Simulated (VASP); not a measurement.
ZnIF, a slab with vacuum:

```
Zn F I
1.0
     3.61721    0.00000    0.00000
    -1.80860    3.13259    0.00000
     0.00000    0.00000   29.23908
Zn F I
1 1 1
Direct
  0.33333 0.66667 0.31771
  0.66667 0.33333 0.35157
  0.66667 0.33333 0.25415
```

Program: VASP 6.6.1. Alike in all runs: task single point; no spin polarisation; cell as given; k mesh 12 × 12 × 1; cutoff (eV) 520.

Order these runs on this cell by their band gap on the k mesh, lowest first.
A. level r2SCAN; potentials or basis VASP PAW PBE potentials, release 64 (Zn, F, I); smearing gaussian 0.01 eV
B. level LDA; potentials or basis VASP PAW LDA potentials, release 64 (Zn, F, I); smearing gaussian 0.01 eV
C. level PBE; potentials or basis VASP PAW PBE potentials, release 64 (Zn, F, I); smearing fermi-dirac 0.02 eV

B (0.08 eV), C (0.24 eV), A (0.58 eV).

Caveats: semilocal functionals underestimate gaps, and a narrow one can read as zero; spin-orbit coupling is left out, which moves the levels of the heavy elements.

A k mesh can miss the band edges.

Wall time of the runs with 3 atoms in the input: LDA single point, 6.2 min; PBE single point, 7.5 min; r2SCAN single point, 17 min. They ran on one MPI rank of virtual AMD Turin. Launch command: `mpirun -np 1 vasp_std > vasp.out`. Each time covers all that its run computed. The hosts were shared, so the times are rough.
